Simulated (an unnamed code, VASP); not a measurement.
# Two plane-wave programs on Zr2CO2

```
CELL_PARAMETERS angstrom
3.30636 0.00000 0.00000
-1.65318 2.86339 0.00000
0.00000 0.00000 25.92000
ATOMIC_POSITIONS crystal
O 0.00000 0.00000 0.52836
O 0.33333 0.66667 0.70571
Zr 0.33333 0.66667 0.56280
Zr 0.00000 0.00000 0.67051
C 0.66667 0.33333 0.61682
```

Alike in both runs: task single point; functional PBE; dispersion D4; k mesh 12 × 12 × 1; occupations gaussian, width 0.04 eV; no spin polarisation.

```csv
,VASP,unnamed code
version,VASP 6.6.1,unnamed code
potentials or method,"VASP PAW PBE potentials, release 64 (O, Zr_sv, C)","scalar-relativistic, plane waves, PAW"
plane-wave cutoff (eV),520,420
valence electrons in the cell,40,40
```

|  | VASP | unnamed code | unnamed code less VASP |
| --- | --- | --- | --- |
| gap on the k mesh at the Fermi level (eV) | 0.99 | 1.00 | +0.002 |
| least direct gap on the mesh (eV) | 1.81 | 1.82 | +0.003 |
| rms of the force components (eV/Å) | 0.115 | 0.109 | -0.0061 |

The unnamed code's warnings: xc potential rough in thin density.

Cost of the runs:

- unnamed code: 7 s of wall time on 2 threads of an Intel Xeon 6975P-C (Granite Rapids), started by `dft run input.yaml --threads 2 --pin off --max-ram 5120MiB --backend cpu --events-out ev --progress --plain --runs-dir out`.

Each time is that of a single run on a host shared with other jobs, which can slow it. A run may also have computed things that aren't shown. The unnamed code was a development build. These times show the scale of the cost.
